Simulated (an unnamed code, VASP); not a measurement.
**One calculation of BN, two programs**

The input INCAR:

```
SYSTEM = BN
  PREC = Accurate
  ENCUT = 600
  EDIFF = 1E-6
  ISMEAR = 0
  SIGMA = 0.01
  LREAL = .False.
  LASPH = .True.
  NELM = 120
  ALGO = Normal
  ISIF = 2
  LWAVE = .False.
  LCHARG = .False.
  NBANDS = 16
  GGA_COMPAT = .False.
```

Contents of KPOINTS:

```
Automatic mesh
0
Gamma
  12 12 6
  0 0 0
```

File POSCAR:

```
BN
1.0
    2.5226838119      0.0000000000      0.0000000000
   -1.2613419059      2.1847082668      0.0000000000
    0.0000000000      0.0000000000      4.1743408214
B N
2 2
Direct
    0.3333333333      0.6666666667     -0.0190419834
    0.6666666667      0.3333333333      0.4809580166
    0.3333333333      0.6666666667      0.3930419834
    0.6666666667      0.3333333333      0.8930419834
```

Input for the unnamed code:

```yaml
crystal:
  lattice:
    - [2.5226838119, 0.0, 0.0]
    - [-1.2613419059, 2.1847082668, 0.0]
    - [0.0, 0.0, 4.1743408214]
  atoms:
    - { symbol: B, position: [0.3333333333, 0.6666666667, -0.0190419834] }
    - { symbol: B, position: [0.6666666667, 0.3333333333, 0.4809580166] }
    - { symbol: "N", position: [0.3333333333, 0.6666666667, 0.3930419834] }
    - { symbol: "N", position: [0.6666666667, 0.3333333333, 0.8930419834] }
basis:
  ecutwfc: 420
  xc_grid: 2
kpoints:
  mp_grid: { grid: [12, 12, 6] }
hamiltonian:
  xc: lda
  pseudopotentials: { kind: paw, paw: { folder: soft_1 } }
scf:
  occupations: { method: fixed }
output:
  forces: true
  stress: true
  eigenvalues: true
  polarization: {}
```

Change from the starting cell: polar distortion scaled by 0.70.

Alike in both runs: task single point; functional LDA; k mesh 12 × 12 × 6; no spin polarisation.

|  | VASP | unnamed code |
| --- | --- | --- |
| version | VASP 6.6.1 | unnamed code |
| potentials or method | VASP PAW LDA potentials, release 64 (B, N) | scalar-relativistic, plane waves, PAW |
| plane-wave cutoff (eV) | 600 | 420 |
| occupations | gaussian, width 0.01 eV | fixed |
| valence electrons in the cell | 16 | 16 |

```tsv
	VASP	unnamed code	unnamed code less VASP
gap on the k mesh at the Fermi level (eV)	5.00	5.02	+0.013
least direct gap on the mesh (eV)	6.77	6.77	0.000
pressure (GPa)	8.5	7.6	-0.96
traceless stress, the component that is largest in VASP (GPa)	4.36	4.87	+0.516
rms of the force components (eV/Å)	1.452	1.441	-0.0111
```

The unnamed code warns that its potentials were made for another functional, while VASP's fit it. LDA's correlation is that of Perdew and Zunger in VASP and of Perdew and Wang (1992) in the unnamed code. Atom by atom the forces differ by 0.011 eV/Å (rms over components).

Cost of the runs:

- unnamed code: 7.9 s of wall time on 4 threads of an AMD EPYC (Zen 3), started by `dft run input.yaml --threads 4 --pin off --max-ram 10240MiB --backend cpu --events-out ev --progress --plain --runs-dir out`.

Each time is that of a single run on a shared host, so it is rough. A run may also have computed things that aren't shown. The unnamed code was a development build.
